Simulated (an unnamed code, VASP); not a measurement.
Two plane-wave programs on As2Se

```
As Se
1.0
     4.53859    0.00000    0.00000
    -2.26929    3.93053    0.00000
     0.00000    0.00000    3.41815
As Se
2 1
Direct
  0.33333 0.66667 0.50000
  0.66667 0.33333 0.50000
  0.00000 0.00000 0.00000
```

Alike in both runs: functional r2SCAN; k mesh 12 × 12 × 12; occupations gaussian, width 0.1 eV; no spin polarisation.

The unnamed code relaxed the structure, and its values are those at the end. VASP's run is a single point on that final structure, the one shown.

```csv
,VASP,unnamed code
version,VASP 6.6.1,unnamed code
potentials or method,"VASP PAW PBE potentials, release 64 (As, Se)","scalar-relativistic, plane waves, PAW"
plane-wave cutoff (eV),520,500
valence electrons in the cell,16,46
```

|  | VASP | unnamed code | unnamed code less VASP |
| --- | --- | --- | --- |
| gap on the k mesh at the Fermi level (eV) | none | none | - |
| pressure (GPa) | -0.1 | 0.0 | +0.09 |

VASP's potentials were made for PBE, not for r2SCAN. A gap of «none» marks a metal or a gap that the smearing closes. VASP's potentials hold 16 valence electrons a cell and the unnamed code's 46, so a difference there can come from the potentials and not from the codes.

Cost of the runs:

- unnamed code: 296 s of wall time on 1 thread of an Arm Neoverse V2, started by `dft run input.yaml --threads 1 --pin off --max-ram 3072MiB --backend cpu --events-out ev --progress --plain --runs-dir out`.

Each run was timed once on a host shared with other jobs, which can slow it. The unnamed code's time covers its whole relaxation, of 10 steps. The unnamed code was a development build. These times show the scale of the cost.
